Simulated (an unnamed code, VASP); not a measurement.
CuB5: VASP beside the unnamed code

```
Cu B
1.0
     3.02685    0.00000    0.00000
    -1.51343    2.62133    0.00000
     0.00000    0.00000    5.27422
Cu B
1 5
Direct
  0.00000 0.00000 0.50000
  0.50000 0.00000 0.00000
  0.00000 0.50000 0.00000
  0.50000 0.50000 0.00000
  0.00000 0.00000 0.84672
  0.00000 0.00000 0.15328
```

Alike in both runs: task relaxation of cell and atoms; functional PBE; k mesh 6 × 6 × 4; occupations gaussian, width 0.1 eV; no spin polarisation.

```csv
,VASP,unnamed code
version,VASP 6.6.1,unnamed code
potentials or method,"VASP PAW PBE potentials, release 64 (Cu, B), cutoff 600 eV","scalar-relativistic, plane waves, PAW"
valence electrons in the cell,26,34
```

VASP gave:

```
gap on the k mesh at the Fermi level, each at its own relaxed structure (eV) : none
relaxed volume (Å³/atom)                                                     : 10.07
relaxed length of the cell vector where the two differ most in proportion (Å)              : 3.299
```

**Question.** Estimate the unnamed code's values.

**Answer.** gap on the k mesh at the Fermi level, each at its own relaxed structure (eV): none; relaxed volume (Å³/atom): 10.05; relaxed length of the cell vector where the two differ most in proportion (Å): 3.296.

A gap of «none» marks a metal or a gap that the smearing closes. VASP's potentials hold 26 valence electrons a cell and the unnamed code's 34, so a difference there can come from the potentials and not from the codes.

The k mesh is coarse, so the values compare programs but aren't converged. Noted on VASP's run: the volume moved by over 15 %.

How long it took:

|  | VASP | unnamed code |
| --- | --- | --- |
| wall time | not given | 17 s |
| run on | 1 core | 1 thread |
| processor | Intel Xeon 6975P-C (Granite Rapids) | Arm Neoverse V2 |
| launch command | `mpirun -np 1 vasp_std > vasp.out` | `dft run input.yaml --threads 1 --pin off --max-ram 2560MiB --backend cpu --events-out ev --progress --plain --runs-dir out` |

Each run was timed once on a shared host, so it is rough. The unnamed code's time covers its whole relaxation, of 11 steps. The unnamed code was a development build. These times show the scale of the cost.
